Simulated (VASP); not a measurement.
Fe: single point with PBEsol

Fe:

```
Fe
1.0
     2.43416    0.00000    0.00000
    -1.21708    2.10804    0.00000
     0.00000    0.00000    3.91877
Fe
2
Direct
  0.33333 0.66667 0.25000
  0.66667 0.33333 0.75000
```

This cell differs from its parent crystal: zz strain of +2 %.

```yaml
Program: VASP 6.6.1
Task: single point
Functional: PBEsol
Potentials_or_basis: VASP PAW PBE potentials, release 64 (Fe)
Cutoff: 520 eV
k_mesh: 17 × 17 × 10
Occupations: fermi-dirac, width 0.08 eV
Spin: no spin polarisation
```

| Item | Value |
| --- | --- |
| Pressure | -7.6 GPa |
| Band gap on the k mesh | zero (bands 8 and 9 overlap by 1.89 eV) |

Stress tensor (GPa, compression positive):
```
 -4.80   0.00   0.00
  0.00  -4.80   0.00
  0.00   0.00 -13.18
```

Levels at points of the mesh, in eV from the Fermi level:
```
           k point  band 4  band 5  band 6  band 7  band 8  band 9  band 10  band 11  band 12  band 13
(0.00, 0.00, 0.00)   -1.68   -1.68   -1.23   -1.23   -0.77   -0.77     0.28     0.73     0.73     8.62
(0.00, 0.00, 0.50)   -2.20   -1.77   -1.77   -1.77   -1.77    0.33     0.33     0.33     0.33    16.85
```

It took 110 s on 1 thread of Intel Xeon 8259CL, on a shared host, peak memory 0.17 GiB.

Caveat: the cell differs from its parent crystal (zz strain of +2 %); the cell stands under tension; the PAW data sets were made with another functional, which shifts forces and pressure a little; the run has no spin polarisation. Spin polarisation is off, so any magnetic state and its effect on volume and gap are missing.
